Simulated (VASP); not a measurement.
# Dy3GaS2 (P2/m) in VASP: single point with PBE

Aim: the single point of Dy3GaS2 with PBE.

All numbers are computed with VASP 6.6.1; they aren't measurements. Logs are shortened: lines on timing, memory, paths and dates and some standing lists are left out, and cuts for length are marked.

## Step 1: The cell of the first run

The structure is monoclinic, space group P2/m (No. 10). The conventional cell has a = 5.047 Å, b = 6.271 Å, c = 5.084 Å, α = 90.00°, β = 109.51°, γ = 90.00°. Dy (site symmetry 2/m) has 2 S at 2.54 Å and 2 Ga at 3.14 Å and 4 Dy at 3.34 Å within 3.4 Å. Dy (site symmetry 2) has 4 S at 2.97 to 2.99 Å and 4 Dy at 3.06 to 3.34 Å and 2 Ga at 3.30 Å within 3.9 Å. Within 3.3 Å of Ga (site symmetry 2/m) lie 2 S at 2.52 Å and 6 Dy at 3.14 to 3.30 Å. S (site symmetry 2/m) has 2 Ga at 2.52 Å and 4 Dy at 2.97 Å within 3.3 Å. S (site symmetry 2/m) has 6 Dy at 2.54 to 2.99 Å within 3.4 Å.

The cell was generated, and may not be a known phase.

## Step 2: Single point, PBE

Input file INCAR:

```
ALGO = Normal
EDIFF = 1E-6
ENCUT = 500
GGA = PE
GGA_COMPAT = F
ISIF = 2
ISMEAR = 0
LASPH = T
LCHARG = T
LELF = T
LMAXMIX = 6
LREAL = F
LVHAR = T
LWAVE = F
NBANDS = 35
NELM = 200
PREC = Accurate
SIGMA = 0.2
```

Input file KPOINTS:

```
k-points
0
Gamma
  4 2 4
```

Input file POSCAR:

```
Dy3GaS2
1.0
    5.0628984229      0.0000000000     -0.4680940541
    0.0000000000      6.2713207194      0.0000000000
   -2.9460515419      0.0000000000      5.0500234477
Dy Ga S
3 1 2
Direct
    0.5000000000      0.5000000000      0.0000000000
    0.5000000000      0.7560111086      0.5000000000
    0.5000000000      0.2439888914      0.5000000000
    0.5000000000      0.0000000000      0.0000000000
    0.0000000000      0.0000000000      0.5000000000
    0.0000000000      0.5000000000      0.0000000000
```

Potentials or basis: VASP PAW PBE potentials, release 64 (Dy_3, Ga_d, S), 4f in core.

Started as:

```sh
$ cat potpaw_PBE.64/Dy_3/POTCAR potpaw_PBE.64/Ga_d/POTCAR potpaw_PBE.64/S/POTCAR > POTCAR
$ mpirun -np 1 vasp_std > vasp.out
```

OUTCAR:

```text
EDIFF = 1E-6
   ENCUT = 500
   GGA = PE
   ISIF = 2
   ISMEAR = 0
   LASPH = T
   LREAL = F
   NELM = 200
   PREC = Accurate

 ion  position               nearest neighbor table
   1  0.500  0.500  0.000-   6 2.54   6 2.54   4 3.14   4 3.14   2 3.34   3 3.34   2 3.34   3 3.34

   2  0.500  0.756  0.500-   5 2.97   5 2.97   6 2.99   6 2.99   3 3.06   3 3.21   4 3.30   4 3.30
                             1 3.34   1 3.34
   3  0.500  0.244  0.500-   5 2.97   5 2.97   6 2.99   6 2.99   2 3.06   2 3.21   4 3.30   4 3.30
                             1 3.34   1 3.34
   4  0.500  0.000  0.000-   5 2.52   5 2.52   1 3.14   1 3.14   2 3.30   3 3.30   3 3.30   2 3.30

   5  0.000  0.000  0.500-   4 2.52   4 2.52   2 2.97   2 2.97   3 2.97   3 2.97
   6  0.000  0.500  0.000-   1 2.54   1 2.54   3 2.99   2 2.99   2 2.99   3 2.99

  LATTYP: Found a simple monoclinic cell.
 ALAT       =     5.0472881516
 B/A-ratio  =     1.2425129160
 C/A-ratio  =     1.0073709320
 COS(beta)  =    -0.3340467817

  Lattice vectors:

 A1 = (   2.1168468810,   0.0000000000,   4.5819293936)
 A2 = (   0.0000000000,   6.2713207194,   0.0000000000)
 A3 = (  -5.0628984229,   0.0000000000,   0.4680940541)

Analysis of symmetry for initial positions (statically):
=====================================================================
 Subroutine PRICEL returns:
 Original cell was already a primitive cell.

 Routine SETGRP: Setting up the symmetry group for a
 simple monoclinic supercell.

 Subroutine GETGRP returns: Found  4 space group operations
 (whereof  4 operations were pure point group operations)
 out of a pool of  4 trial point group operations.

The static configuration has the point symmetry C_2h.

Analysis of symmetry for dynamics (positions and initial velocities):
=====================================================================
 Subroutine PRICEL returns:
 Original cell was already a primitive cell.

 Routine SETGRP: Setting up the symmetry group for a
 simple monoclinic supercell.

 Subroutine GETGRP returns: Found  4 space group operations
 (whereof  4 operations were pure point group operations)
 out of a pool of  4 trial point group operations.

The dynamic configuration has the point symmetry C_2h.

 Subroutine INISYM returns: Found  4 space group operations
 (whereof  4 operations are pure point group operations),
 and found     1 'primitive' translations

[... 97 lines left out ...]
   EDIFF  = 0.1E-05   stopping-criterion for ELM
   LREAL  =      F    real-space projection
   EDIFFG = 0.1E-04   stopping-criterion for IOM
   NSW    =      0    number of steps for IOM
   IBRION =     -1    ionic relax: 0-MD 1-quasi-New 2-CG
   NFREE  =      0    steps in history (QN), initial steepest desc. (CG)
   ISIF   =      2    stress and relaxation
   ISYM   =      2    0-nonsym 1-usesym 2-fastsym
   POTIM  = 0.5000    time-step for ionic-motion
   TEBEG  =    0.0;   TEEND  =   0.0 temperature during run
   PSTRESS=    0.0 pullay stress
   NELECT =      52.0000    total number of electrons
   NUPDOWN=      -1.0000    fix difference up-down
   EMIN   =  10.00;   EMAX   =-10.00  energy-range for DOS
   EFERMI =   0.00;   METHOD = LEGACY
   ISMEAR =     0;   SIGMA  =   0.20  broadening in eV -4-tet -1-fermi 0-gaus
   EFERMI_NEDOS =   21; number of points for ismear=-14 and -15
   IALGO  =     38    algorithm
   IMIX   =      4    mixing-type and parameters
     AMIX     =   0.40;   BMIX     =  1.00
     AMIX_MAG =   1.60;   BMIX_MAG =  1.00
  volume/ion in A,a.u.               =      25.28       170.62
  Fermi-wavevector in a.u.,A,eV,Ry     =   1.145738  2.165131 17.860576  1.312715
  Thomas-Fermi vector in A             =   2.282425
   LORBIT       =      0    0 simple, 1 ext, 2 COOP (PROOUT), +10 PAW based schemes
   GGA     = PE    functional components
   LHFCALC =     F    Hartree Fock is set to
   AEXX    =    0.0000 exact exchange contribution
   IVDW    =     0    specifies the selected vdW correction
   LEPSILON=     F    determine dielectric tensor
   LRPA    =     F    only Hartree local field effects (RPA)
 non-spin polarized calculation
 Gauss-broadening in eV      SIGMA  =   0.20
  energy-cutoff  :      500.00
  volume of cell :      151.70
 maximum number of plane-waves:      3868
 NGX is ok and might be reduce to    40
   NGX = 19   NGY = 23   NGZ = 21

 number of electron      51.9999992 magnetization

 Free energy of the ion-electron system (eV)
  ---------------------------------------------------
  ext. energy  EPLUGINS =         0.00000000
  ---------------------------------------------------
  free energy    TOTEN  =       -29.23863300 eV

  energy without entropy =      -29.16571276  energy(sigma->0) =      -29.20217288

 E-fermi :   4.1841     XC(G=0):  -9.8386

 val. band max:        4.1833174168   @ k =   0.5000   0.0000   0.5000
 cond. band min:       4.1975112249   @ k =   0.0000   0.0000   0.2500
 fundamental gap:      0.0141938080
 Fermi energy:         4.1840962404

 k-point     1 :       0.0000    0.0000    0.0000
  band No.  band energies     occupation
      1     -20.0692      2.00000
      2     -19.7125      2.00000
      3     -19.6491      2.00000
      4     -19.5068      2.00000
      5     -19.4007      2.00000
      6     -19.1623      2.00000
[... 749 lines left out ...]
     34       6.9897      0.00000
     35       7.5479      0.00000

------------------------ aborting loop because EDIFF is reached ----------------------------------------

  FORCE on cell =-STRESS in cart. coord.  units (eV):
  Direction    XX          YY          ZZ          XY          YZ          ZX
  --------------------------------------------------------------------------------------
  -------------------------------------------------------------------------------------
  Total        0.2082772      0.3290801      0.2454982      0.0000000      0.0000000     -0.2747524
  in kB        2.1997854      3.4756827      2.5929061      0.0000000      0.0000000     -2.9018842
  external PRESSURE =       2.7561248 kB  Pullay stress =       0.0000000 kB

 VOLUME and BASIS-vectors are now :
 -----------------------------------------------------------------------------
  energy-cutoff  :      500.00
  volume of cell :      151.70
      direct lattice vectors                 reciprocal lattice vectors
     5.062898423  0.000000000 -0.468094054     0.208775912  0.000000000  0.121794404
     0.000000000  6.271320719  0.000000000     0.000000000  0.159456045  0.000000000
    -2.946051542  0.000000000  5.050023448     0.019351744  0.000000000  0.209308184

 POSITION                                       TOTAL-FORCE (eV/Angst)
 -----------------------------------------------------------------------------------
      2.53145      3.13566     -0.23405         0.000000      0.000000      0.000000
      1.05842      4.74119      2.29096         0.000000      0.003750      0.000000
      1.05842      1.53013      2.29096        -0.000000     -0.003750     -0.000000
      2.53145      0.00000     -0.23405         0.000000      0.000000      0.000000
     -1.47303      0.00000      2.52501         0.000000      0.000000      0.000000
      0.00000      3.13566      0.00000         0.000000      0.000000      0.000000
 -----------------------------------------------------------------------------------
    total drift:                                0.000000      0.000000     -0.000000

  FREE ENERGIE OF THE ION-ELECTRON SYSTEM (eV)
  ---------------------------------------------------
  free  energy   TOTEN  =       -29.2386330010 eV

  energy  without entropy=      -29.1657127632  energy(sigma->0) =      -29.20217288
```

OSZICAR:

```text
N       E                     dE             d eps       ncg     rms          rms(c)
DAV:   1     0.394996687208E+03    0.39500E+03   -0.22925E+04  1416   0.154E+03
DAV:   2     0.315207782607E+02   -0.36348E+03   -0.35256E+03  1411   0.472E+02
DAV:   3    -0.259068827068E+02   -0.57428E+02   -0.55181E+02  1917   0.131E+02
DAV:   4    -0.296791356091E+02   -0.37723E+01   -0.36248E+01  1856   0.311E+01
DAV:   5    -0.298503856572E+02   -0.17125E+00   -0.17072E+00  2016   0.680E+00    0.338E+01
DAV:   6    -0.292794213874E+02    0.57096E+00   -0.13490E+00  1936   0.802E+00    0.210E+01
DAV:   7    -0.292538796120E+02    0.25542E-01   -0.92621E-01  1920   0.477E+00    0.118E+00
DAV:   8    -0.292373923304E+02    0.16487E-01   -0.11939E-01  1784   0.220E+00    0.609E-01
DAV:   9    -0.292388562545E+02   -0.14639E-02   -0.23344E-02  1856   0.639E-01    0.314E-01
DAV:  10    -0.292385140846E+02    0.34217E-03   -0.19690E-03  1832   0.219E-01    0.150E-01
DAV:  11    -0.292386306918E+02   -0.11661E-03   -0.45122E-04  1704   0.123E-01    0.258E-02
DAV:  12    -0.292386301239E+02    0.56798E-06   -0.35964E-05  1840   0.412E-02    0.213E-02
DAV:  13    -0.292386328152E+02   -0.26914E-05   -0.71248E-06  1584   0.148E-02    0.629E-03
DAV:  14    -0.292386330010E+02   -0.18573E-06   -0.11083E-06  1104   0.779E-03
   1 F= -.29238633E+02 E0= -.29202173E+02  d E =-.729202E-01
```

It took 70 s on 1 thread of AMD EPYC 9R45 (Zen 5), shared host; peak memory 0.31 GiB.

What came out:

* Free energy: -29.2386 eV
* Pressure: 0.3 GPa
* Largest force: 0.004 eV/Å
* Band gap on the k mesh: zero (bands 26 and 27 overlap by 0.67 eV)

Forces in eV/Å, atoms in the order of the input:
```
Dy   0.000  0.000  0.000
Dy   0.000  0.004  0.000
Dy   0.000 -0.004  0.000
Ga   0.000  0.000  0.000
S    0.000  0.000  0.000
S    0.000  0.000  0.000
```

Stress tensor (GPa, compression positive):
```
 0.22  0.00 -0.29
 0.00  0.35  0.00
-0.29  0.00  0.26
```

Caveat: the k points lie up to 0.50 Å⁻¹ apart, too coarse for converged energies and pressures of a metal; spin-orbit coupling is left out, which moves the levels of the heavy elements; the 4f electrons are frozen in the core, so they carry no moment and show no levels; the run has no spin polarisation. With open d or f shells a metallic result of PBE can be an artefact of self-interaction; +U or a hybrid may open a gap.
